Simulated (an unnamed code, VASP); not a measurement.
**Two plane-wave programs on Ni**

Contents of INCAR:

```
SYSTEM = Ni
PREC     = Accurate       ! precision mode
ENCUT    = 520            ! plane-wave cutoff, eV
EDIFF    = 1E-7           ! SCF threshold, eV
ISMEAR   = -1             ! smearing method
SIGMA    = 0.05           ! smearing width, eV
LREAL    = .False.        ! projectors in reciprocal space
LASPH    = .True.         ! aspherical terms in the spheres
NELM     = 150            ! most SCF steps
ALGO     = Normal         ! electronic algorithm
ISIF     = 2              ! what is computed and relaxed
LWAVE    = .False.        ! write WAVECAR
LCHARG   = .True.         ! write CHGCAR
ISPIN    = 2              ! spin polarisation
MAGMOM   = 1 1 1 1 1      ! initial moments
LORBIT   = 11             ! projections on sites
LMAXMIX  = 4              ! l up to which the mixer works
LDIPOL   = .True.       
IDIPOL   = 3            
DIPOL    = 0.5 0.5 0.500
GGA      = PE             ! functional
LELF     = .True.         ! ELF
LVHAR    = .True.       
LVACPOTAV= .True.       
NBANDS   = 37             ! bands
```

Contents of KPOINTS:

```
regular mesh
0
Gamma
  19 19 1
  0 0 0
```

The input POSCAR:

```
Ni
1.0
    2.4880369134      0.0000000000      0.0000000000
   -1.2440184567      2.1547031725      0.0000000000
    0.0000000000      0.0000000000     24.1259000000
Ni
5
Direct
    0.8333333333      0.1666666667      0.3327548819
    0.1666666667      0.8333333333      0.4158399366
    0.5000000000      0.5000000000      0.5000001314
    0.8333333333      0.1666666667      0.5841601024
    0.1666666667      0.8333333333      0.6672449477
```

Input for the unnamed code:

```yaml
crystal:
  lattice:
    - [2.4880369134, 0.0, 0.0]
    - [-1.2440184567, 2.1547031725, 0.0]
    - [0.0, 0.0, 24.1259]
  atoms:
    - { symbol: Ni, position: [0.8333333333, 0.1666666667, 0.3327548819], spin: 1.0 }
    - { symbol: Ni, position: [0.1666666667, 0.8333333333, 0.4158399366], spin: 1.0 }
    - { symbol: Ni, position: [0.5, 0.5, 0.5000001314], spin: 1.0 }
    - { symbol: Ni, position: [0.8333333333, 0.1666666667, 0.5841601024], spin: 1.0 }
    - { symbol: Ni, position: [0.1666666667, 0.8333333333, 0.6672449477], spin: 1.0 }
  periodic: [true, true, false]
magnetization:
  spin_polarized: true
kpoints:
  mp_grid: { grid: [19, 19, 1] }
scf:
  occupations: { method: fermi_dirac, width: 0.05 }
hamiltonian:
  xc: pbe
  pseudopotentials: { kind: paw }
output:
  forces: true
  stress: true
  eigenvalues: true
  write_density: true
  write_potential: true
  elf: true
  volumetric_format: npy
```

Alike in both runs: task single point; functional PBE; k mesh 19 × 19 × 1; occupations fermi-dirac, width 0.05 eV; collinear spin.

```csv
,VASP,unnamed code
version,VASP 6.6.1,unnamed code
potentials or method,"VASP PAW PBE potentials, release 64 (Ni)","PAW with the unnamed code's default frozen-core files, scalar-relativistic"
plane-wave cutoff (eV),520,420
valence electrons in the cell,50,90
```

```csv
,VASP,unnamed code,unnamed code less VASP
net moment per atom (μB),0.66,0.68,+0.025
size of the moment on the site where the two differ most (μB),0.68,0.73,+0.054
```

Site moments also hang on the region over which each program counts them. VASP's potentials hold 50 valence electrons a cell and the unnamed code's 90, so a difference there can come from the potentials and not from the codes. The unnamed code's warnings: slab cell height set, structure snapped to symmetry, xc potential rough in thin density.

Time and hardware:

|  | unnamed code | VASP |
| --- | --- | --- |
| wall time | 57 s | not given |
| run on | 3 threads | 1 core |
| processor | Arm Neoverse V1 | Intel Xeon 8259CL |
| launch command | `dft run input.yaml --threads 3 --pin off --max-ram 9216MiB --backend cpu --events-out ev --progress --plain --runs-dir out` | `mpirun -np 1 vasp_std > vasp.out` |

Each time is that of a single run on a shared host, so it is rough. A run may also have computed things that aren't shown. The unnamed code was a development build. These times show the scale of the cost.
